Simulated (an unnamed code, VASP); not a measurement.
**Fe2Co in VASP and in the unnamed code**

INCAR

```
SYSTEM = Fe2Co
  ALGO = Normal
  EDIFF = 1E-6
  EDIFFG = -0.04
  ENCUT = 600
  GGA = PE
  IBRION = 2
  ISIF = 3
  ISMEAR = 0
  ISPIN = 2
  LASPH = .TRUE.
  LCHARG = .FALSE.
  LMAXMIX = 4
  LORBIT = 11
  LREAL = .FALSE.
  LWAVE = .FALSE.
  MAGMOM = 4 4 3
  NELM = 150
  NSW = 90
  PREC = Accurate
  SIGMA = 0.1
```

File KPOINTS:

```
k-points
0
G
  8 8 8
  0 0 0
```

POSCAR

```
Fe2Co
1.0
    0.0000000000      1.9837982900      5.9513948700
    1.4027572200      0.0000000000      5.9513948700
    1.4027572200      1.9837982900      0.0000000000
Fe Co
2 1
Direct
    0.6666666700      0.6666666700      0.3333333300
    0.3333333300      0.3333333300      0.6666666700
    0.0000000000      0.0000000000      0.0000000000
```

Input for the unnamed code:

```yaml
crystal:
  lattice:
    - [0.0, 1.98379829, 5.95139487]
    - [1.40275722, 0.0, 5.95139487]
    - [1.40275722, 1.98379829, 0.0]
  atoms:
    - { symbol: Fe, position: [0.66666667, 0.66666667, 0.33333333], spin: 4.0 }
    - { symbol: Fe, position: [0.33333333, 0.33333333, 0.66666667], spin: 4.0 }
    - { symbol: Co, position: [0.0, 0.0, 0.0], spin: 3.0 }
basis:
  ecutwfc: 420
kpoints:
  mp_grid: { grid: [8, 8, 8] }
hamiltonian:
  xc: pbe
scf:
  occupations: { method: gaussian, width: 0.1 }
  lower_state_search: "off"
output:
  forces: true
  stress: true
  eigenvalues: true
  populations: true
magnetization:
  spin_polarized: true
relax:
  adjacent_minimum: "off"
  f_tol: 0.04
  max_steps: 70
  cell: { stress_tol: 0.4 }
```

Alike in both runs: task relaxation of cell and atoms; functional PBE; k mesh 8 × 8 × 8; occupations gaussian, width 0.1 eV; collinear spin.

```csv
,VASP,unnamed code
version,VASP 6.6.1,unnamed code
potentials or method,"VASP PAW PBE potentials, release 64 (Fe, Co)","scalar-relativistic, plane waves, PAW"
plane-wave cutoff (eV),600,420
valence electrons in the cell,25,49
```

VASP gave:

* gap on the k mesh at the Fermi level, each at its own relaxed structure (eV): none
* net moment per atom (μB): 2.28
* size of the moment on the site where the two differ most (μB): 1.80
* relaxed volume (Å³/atom): 11.49
* relaxed length of the cell vector where the two differ most in proportion (Å): 6.350

**Question.** Which values does the unnamed code return?

**Answer.** gap on the k mesh at the Fermi level, each at its own relaxed structure (eV): none; net moment per atom (μB): 2.28; size of the moment on the site where the two differ most (μB): 1.88; relaxed volume (Å³/atom): 11.52; relaxed length of the cell vector where the two differ most in proportion (Å): 6.363.

Site moments also hang on the region over which each program counts them. A gap of «none» marks a metal or a gap that the smearing closes. VASP's potentials hold 25 valence electrons a cell and the unnamed code's 49, so a difference there can come from the potentials and not from the codes.

Cost of the runs:

|  | VASP | unnamed code |
| --- | --- | --- |
| wall time | not given | 53 s |
| run on | 1 core | 4 threads |
| processor | AMD EPYC 7R13 | Intel Xeon at 2.5 GHz (Skylake/Cascade Lake) |
| launch command | `mpirun -np 1 vasp_std > vasp.out` | `dft run input.yaml --threads 4 --pin off --max-ram 8192MiB --backend cpu --events-out ev --progress --plain --runs-dir out` |

Each run was timed once on a host shared with other jobs, which can slow it. The unnamed code's time covers its whole relaxation, of 5 steps. The unnamed code was a development build. These times show the scale of the cost.
